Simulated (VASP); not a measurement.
# BaZrO3 (Pm-3m) in VASP: relaxation of cell and atoms with PBE

Aim: the relaxation of cell and atoms of BaZrO3 with PBE.

Program: VASP 6.6.1. These are calculated values, not measurements. Logs are shortened: lines on timing, memory, paths and dates and some standing lists are left out, and cuts for length are marked.

### 1 The cell of the first run

Symmetry: Pm-3m, No. 221, cubic system. Conventional cell: a = 4.212 Å, b = 4.212 Å, c = 4.212 Å, α = 90.00°, β = 90.00°, γ = 90.00°. Ba (site symmetry m-3m) has 12 O at 2.98 Å and 8 Zr at 3.65 Å within 3.9 Å. Zr (site symmetry m-3m) has 6 O at 2.11 Å within 2.8 Å. O (site symmetry 4/mmm) has 2 Zr at 2.11 Å within 2.8 Å.

### 2 Relaxation of cell and atoms, PBE

Input file INCAR:

```
SYSTEM = BaZrO3
ALGO = Normal
EDIFF = 1E-7
EDIFFG = -0.002
ENCUT = 600
GGA = PE
GGA_COMPAT = .FALSE.
IBRION = 2
ISIF = 3
ISMEAR = 0
LASPH = .TRUE.
LCHARG = .FALSE.
LREAL = .FALSE.
LWAVE = .FALSE.
NELM = 120
NELMIN = 4
NSW = 100
PREC = Accurate
SIGMA = 0.02
```

Input file KPOINTS:

```
k-points
0
G
  6 6 6
  0 0 0
```

Input file POSCAR:

```
BaZrO3
1.0
    4.2123871500      0.0000000000      0.0000000000
    0.0000000000      4.2123871500      0.0000000000
    0.0000000000      0.0000000000      4.2123871500
Ba Zr O
1 1 3
Direct
    0.5000000000      0.5000000000      0.5000000000
    0.0000000000      0.0000000000      0.0000000000
    0.5000000000      0.0000000000      0.0000000000
    0.0000000000      0.5000000000      0.0000000000
    0.0000000000      0.0000000000      0.5000000000
```

Potentials or basis: VASP PAW PBE potentials, release 64 (Ba_sv, Zr_sv, O).

Run with:

```console
$ cat potpaw_PBE.64/Ba_sv/POTCAR potpaw_PBE.64/Zr_sv/POTCAR potpaw_PBE.64/O/POTCAR > POTCAR
$ mpirun -np 1 vasp_std > vasp.out
```

OUTCAR:

```text
SYSTEM = BaZrO3
   EDIFF = 1E-7
   EDIFFG = -0.002
   ENCUT = 600
   GGA = PE
   IBRION = 2
   ISIF = 3
   ISMEAR = 0
   LASPH = .TRUE.
   LREAL = .FALSE.
   NELM = 120
   NELMIN = 4
   NSW = 100
   PREC = Accurate

 ion  position               nearest neighbor table
   1  0.500  0.500  0.500-   3 2.98   4 2.98   5 2.98   3 2.98   4 2.98   3 2.98   5 2.98   3 2.98
                             4 2.98   5 2.98   4 2.98   5 2.98   2 3.65   2 3.65   2 3.65   2 3.65
   2  0.000  0.000  0.000-   3 2.11   4 2.11   5 2.11   5 2.11   4 2.11   3 2.11   1 3.65   1 3.65
                             1 3.65   1 3.65   1 3.65   1 3.65   1 3.65   1 3.65
   3  0.500  0.000  0.000-   2 2.11   2 2.11   1 2.98   1 2.98   1 2.98   1 2.98
   4  0.000  0.500  0.000-   2 2.11   2 2.11   1 2.98   1 2.98   1 2.98   1 2.98
   5  0.000  0.000  0.500-   2 2.11   2 2.11   1 2.98   1 2.98   1 2.98   1 2.98

  LATTYP: Found a simple cubic cell.
 ALAT       =     4.2123871500

  Lattice vectors:

 A1 = (   4.2123871500,   0.0000000000,   0.0000000000)
 A2 = (   0.0000000000,   4.2123871500,   0.0000000000)
 A3 = (   0.0000000000,   0.0000000000,   4.2123871500)

Analysis of symmetry for initial positions (statically):
=====================================================================
 Subroutine PRICEL returns:
 Original cell was already a primitive cell.

 Routine SETGRP: Setting up the symmetry group for a
 simple cubic supercell.

 Subroutine GETGRP returns: Found 48 space group operations
 (whereof 48 operations were pure point group operations)
 out of a pool of 48 trial point group operations.

The static configuration has the point symmetry O_h .

Analysis of symmetry for dynamics (positions and initial velocities):
=====================================================================
 Subroutine PRICEL returns:
 Original cell was already a primitive cell.

 Routine SETGRP: Setting up the symmetry group for a
 simple cubic supercell.

 Subroutine GETGRP returns: Found 48 space group operations
 (whereof 48 operations were pure point group operations)
 out of a pool of 48 trial point group operations.

The dynamic configuration has the point symmetry O_h .

 Subroutine INISYM returns: Found 48 space group operations
 (whereof 48 operations are pure point group operations),
 and found     1 'primitive' translations

----------------------------------------------------------------------------------------

                                     Primitive cell

  volume of cell :      74.7455

  direct lattice vectors                    reciprocal lattice vectors
     4.212387150  0.000000000  0.000000000     0.237395084  0.000000000  0.000000000
     0.000000000  4.212387150  0.000000000     0.000000000  0.237395084  0.000000000
     0.000000000  0.000000000  4.212387150     0.000000000  0.000000000  0.237395084

  length of vectors
     4.212387150  4.212387150  4.212387150     0.237395084  0.237395084  0.237395084

  position of ions in fractional coordinates (direct lattice)
     0.500000000  0.500000000  0.500000000
     0.000000000  0.000000000  0.000000000
     0.500000000  0.000000000  0.000000000
     0.000000000  0.500000000  0.000000000
     0.000000000  0.000000000  0.500000000

  ion indices of the primitive-cell ions
   primitive index   ion index
                 1           1
                 2           2
                 3           3
                 4           4
                 5           5

----------------------------------------------------------------------------------------

 KPOINTS: k-points

Automatic generation of k-mesh.
 Grid dimensions read from file:
 generate k-points for:    6    6    6

 Generating k-lattice:

  Cartesian coordinates                     Fractional coordinates (reciprocal lattice)
     0.039565847  0.000000000  0.000000000     0.166666667  0.000000000  0.000000000
     0.000000000  0.039565847  0.000000000     0.000000000  0.166666667  0.000000000
     0.000000000  0.000000000  0.039565847     0.000000000  0.000000000  0.166666667

  Length of vectors
     0.039565847  0.039565847  0.039565847

  Shift w.r.t. Gamma in fractional coordinates (k-lattice)
     0.000000000  0.000000000  0.000000000

 Subroutine IBZKPT returns following result:
 ===========================================

 Found     20 irreducible k-points:

 Following reciprocal coordinates:
            Coordinates               Weight
  0.000000  0.000000  0.000000      1.000000
  0.166667  0.000000  0.000000      6.000000
  0.333333  0.000000  0.000000      6.000000
  0.500000  0.000000  0.000000      3.000000
  0.166667  0.166667  0.000000     12.000000
  0.333333  0.166667  0.000000     24.000000
[... 12 lines left out ...]
  0.500000  0.500000  0.333333      6.000000
  0.500000  0.500000  0.500000      1.000000
   k-points           NKPTS =     20   k-points in BZ     NKDIM =     20   number of bands    NBANDS=     24
   number of dos      NEDOS =    301   number of ions     NIONS =      5
   total plane-waves  NPLWV =  46656
   dimension x,y,z NGX =    36 NGY =   36 NGZ =   36
   dimension x,y,z NGXF=    72 NGYF=   72 NGZF=   72
   ions per type =               1   1   3
   NGX,Y,Z   is equivalent  to a cutoff of  14.21, 14.21, 14.21 a.u.
   NGXF,Y,Z  is equivalent  to a cutoff of  28.42, 28.42, 28.42 a.u.
 SYSTEM =  BaZrO3
   PREC   = accura    normal or accurate (medium, high low for compatibility)
   ISTART =      0    job   : 0-new  1-cont  2-samecut
   ICHARG =      2    charge: 1-file 2-atom 10-const
   ISPIN  =      1    spin polarized calculation?
   LNONCOLLINEAR =      F non collinear calculations
   LSORBIT =      F    spin-orbit coupling
   LASPH  =      T    aspherical Exc in radial PAW
   ENCUT  =  600.0 eV  44.10 Ry    6.64 a.u.   8.41  8.41  8.41*2*pi/ulx,y,z
   NELM   =    120;   NELMIN=  4; NELMDL= -5     # of ELM steps
   EDIFF  = 0.1E-06   stopping-criterion for ELM
   LREAL  =      F    real-space projection
   EDIFFG = -.2E-02   stopping-criterion for IOM
   NSW    =    100    number of steps for IOM
   IBRION =      2    ionic relax: 0-MD 1-quasi-New 2-CG
   NFREE  =      1    steps in history (QN), initial steepest desc. (CG)
   ISIF   =      3    stress and relaxation
   ISYM   =      2    0-nonsym 1-usesym 2-fastsym
   POTIM  = 0.5000    time-step for ionic-motion
   TEBEG  =    0.0;   TEEND  =   0.0 temperature during run
   PSTRESS=    0.0 pullay stress
   NELECT =      40.0000    total number of electrons
   NUPDOWN=      -1.0000    fix difference up-down
   EMIN   =  10.00;   EMAX   =-10.00  energy-range for DOS
   EFERMI =   0.00;   METHOD = LEGACY
   ISMEAR =     0;   SIGMA  =   0.02  broadening in eV -4-tet -1-fermi 0-gaus
   EFERMI_NEDOS =   21; number of points for ismear=-14 and -15
   IALGO  =     38    algorithm
   IMIX   =      4    mixing-type and parameters
     AMIX     =   0.40;   BMIX     =  1.00
     AMIX_MAG =   1.60;   BMIX_MAG =  1.00
  volume/ion in A,a.u.               =      14.95       100.88
  Fermi-wavevector in a.u.,A,eV,Ry     =   1.329127  2.511686 24.035768  1.766579
  Thomas-Fermi vector in A             =   2.458313
   LORBIT       =      0    0 simple, 1 ext, 2 COOP (PROOUT), +10 PAW based schemes
   GGA     = PE    functional components
   LHFCALC =     F    Hartree Fock is set to
   AEXX    =    0.0000 exact exchange contribution
   IVDW    =     0    specifies the selected vdW correction
   LEPSILON=     F    determine dielectric tensor
   LRPA    =     F    only Hartree local field effects (RPA)
 conjugate gradient relaxation of ions
 non-spin polarized calculation
 Gauss-broadening in eV      SIGMA  =   0.02
  energy-cutoff  :      600.00
  volume of cell :       74.75
 maximum number of plane-waves:      2517
 NGX is ok and might be reduce to    36
   NGX = 17   NGY = 17   NGZ = 17

--------------------------------------- Ionic step        1  -------------------------------------------

 number of electron      40.0000018 magnetization

 Free energy of the ion-electron system (eV)
  ---------------------------------------------------
  ext. energy  EPLUGINS =         0.00000000
  ---------------------------------------------------
  free energy    TOTEN  =       -41.72150788 eV

  energy without entropy =      -41.72150788  energy(sigma->0) =      -41.72150788

------------------------ aborting loop because EDIFF is reached ----------------------------------------

  FORCE on cell =-STRESS in cart. coord.  units (eV):
  Direction    XX          YY          ZZ          XY          YZ          ZX
  --------------------------------------------------------------------------------------
  -------------------------------------------------------------------------------------
  Total        1.1408384      1.1408384      1.1408384      0.0000000      0.0000000     -0.0000000
  in kB       24.4539976     24.4539976     24.4539976      0.0000000      0.0000000     -0.0000000
  external PRESSURE =      24.4539976 kB  Pullay stress =       0.0000000 kB
[... 63 lines left out ...]
  energy  without entropy=      -41.7203856694  energy(sigma->0) =      -41.72038567

--------------------------------------- Ionic step        3  -------------------------------------------

 number of electron      40.0000023 magnetization

 Free energy of the ion-electron system (eV)
  ---------------------------------------------------
  ext. energy  EPLUGINS =         0.00000000
  ---------------------------------------------------
  free energy    TOTEN  =       -41.73047429 eV

  energy without entropy =      -41.73047429  energy(sigma->0) =      -41.73047429

 E-fermi :   3.8029     XC(G=0): -10.6157

 val. band max:        3.5700034535   @ k =   0.5000   0.5000   0.5000
 cond. band min:       6.6915269936   @ k =   0.0000   0.0000   0.0000
 fundamental gap:      3.1215235401
 Fermi energy:         3.8028680026

 k-point     1 :       0.0000    0.0000    0.0000
  band No.  band energies     occupation
      1     -43.6417      2.00000
      2     -21.8406      2.00000
      3     -21.7622      2.00000
      4     -21.7622      2.00000
      5     -21.7622      2.00000
      6     -12.7470      2.00000
[... 561 lines left out ...]
  FREE ENERGIE OF THE ION-ELECTRON SYSTEM (eV)
  ---------------------------------------------------
  free  energy   TOTEN  =       -41.7304742877 eV

  energy  without entropy=      -41.7304742877  energy(sigma->0) =      -41.73047429

 reached required accuracy - stopping structural energy minimisation
```

Wall time 80 s (1 thread of Intel Xeon 8481C, shared host); peak memory 0.25 GiB.

Results:

- Free energy: -41.7305 eV
- Relaxed volume: 15.19 Å³/atom
- Relaxed cell: a = 4.235 Å, b = 4.235 Å, c = 4.235 Å, α = 90.00°, β = 90.00°, γ = 90.00°
- Space group after relaxing (to 0.1 Å): Pm-3m (No. 221)
- Energy gained by relaxing: 1.8 meV/atom
- Ionic steps: 3
- Pressure after relaxing: 0.0 GPa
- Band gap on the k mesh: 3.12 eV (least direct gap 3.38 eV)

Step by step:
```csv
step,energy change (eV),largest force (eV/Å),pressure (GPa),volume (Å³)
1,0.0000,0.0000,2.45,74.75
2,0.0011,0.0000,-2.44,77.24
3,-0.0090,0.0000,-0.01,75.94
```

Final structure:
```
CELL_PARAMETERS angstrom
4.23473 0.00000 0.00000
0.00000 4.23473 0.00000
0.00000 0.00000 4.23473
ATOMIC_POSITIONS crystal
Ba 0.50000 0.50000 0.50000
Zr 0.00000 0.00000 0.00000
O 0.50000 0.00000 0.00000
O 0.00000 0.50000 0.00000
O 0.00000 0.00000 0.50000
```

Caveat: spin-orbit coupling is left out, which moves the levels of the heavy elements. A k mesh can miss the band edges.
